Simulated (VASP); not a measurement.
Wanted: the native input for a VASP 6.6.1 run.

| Item | Value |
| --- | --- |
| Task | single point |
| Functional | PBE |
| Potentials or basis | VASP PAW PBE potentials, release 64 (Ti_sv, N) |
| Cutoff | 520 eV |
| k mesh | 6 × 6 × 1 |
| Occupations | gaussian, width 0.1 eV |
| Spin | no spin polarisation |
| Dipole correction | yes |
| Further INCAR settings | ALGO = Normal; EDIFF = 1e-06; NBANDS = 48; NELMDL = -8 |

The structure of Ti6N lies in POSCAR:

```
Ti6N
1.0
    4.6037402187      0.0000000000      0.0000000000
   -2.3018701094      3.9869559818      0.0000000000
    0.0000000000      0.0000000000     19.9968206855
Ti N
6 1
Direct
    0.6666666667      0.3333333333      0.2000317982
    0.3333333333      0.6666666667      0.2470259955
    0.0000000000      0.0000000000      0.2940201928
    0.6666666667      0.3333333333      0.3353091040
    0.3333333333      0.6666666667      0.3717707029
    0.0000000000      0.0000000000      0.4249085802
    0.2222222222      0.8888888889      0.4679598180
```

One way to write it, as run:

INCAR

```
SYSTEM = Ti6N
ALGO     = Normal         ! electronic algorithm
DIPOL    = 0.5 0.5 0.334
EDIFF    = 1E-6           ! SCF threshold, eV
ENCUT    = 520            ! plane-wave cutoff, eV
GGA      = PE             ! functional
GGA_COMPAT= .FALSE.      
IDIPOL   = 3            
ISIF     = 2              ! what is computed and relaxed
ISMEAR   = 0              ! smearing method
LASPH    = .TRUE.         ! aspherical terms in the spheres
LCHARG   = .TRUE.         ! write CHGCAR
LDIPOL   = .TRUE.       
LELF     = .TRUE.         ! ELF
LREAL    = .FALSE.        ! projectors in reciprocal space
LVACPOTAV= .TRUE.       
LVHAR    = .TRUE.       
LWAVE    = .FALSE.        ! write WAVECAR
NBANDS   = 48             ! bands
NELM     = 120            ! most SCF steps
NELMDL   = -8           
PREC     = Accurate       ! precision mode
SIGMA    = 0.1            ! smearing width, eV
```

KPOINTS

```
k-points
0
G
  6 6 1
  0 0 0
```

Potentials or basis: VASP PAW PBE potentials, release 64 (Ti_sv, N).

Command:

```bash
$ cat potpaw_PBE.64/Ti_sv/POTCAR potpaw_PBE.64/N/POTCAR > POTCAR
$ mpirun -np 1 vasp_std > vasp.out
```

Results of the run:

```
Largest force          : 5.506 eV/Å
Band gap on the k mesh : zero (an odd number of electrons rules out a gap without spin polarisation)
```

It took 28 min on 1 thread of Intel Xeon 8259CL, on a shared host, peak memory 0.59 GiB.
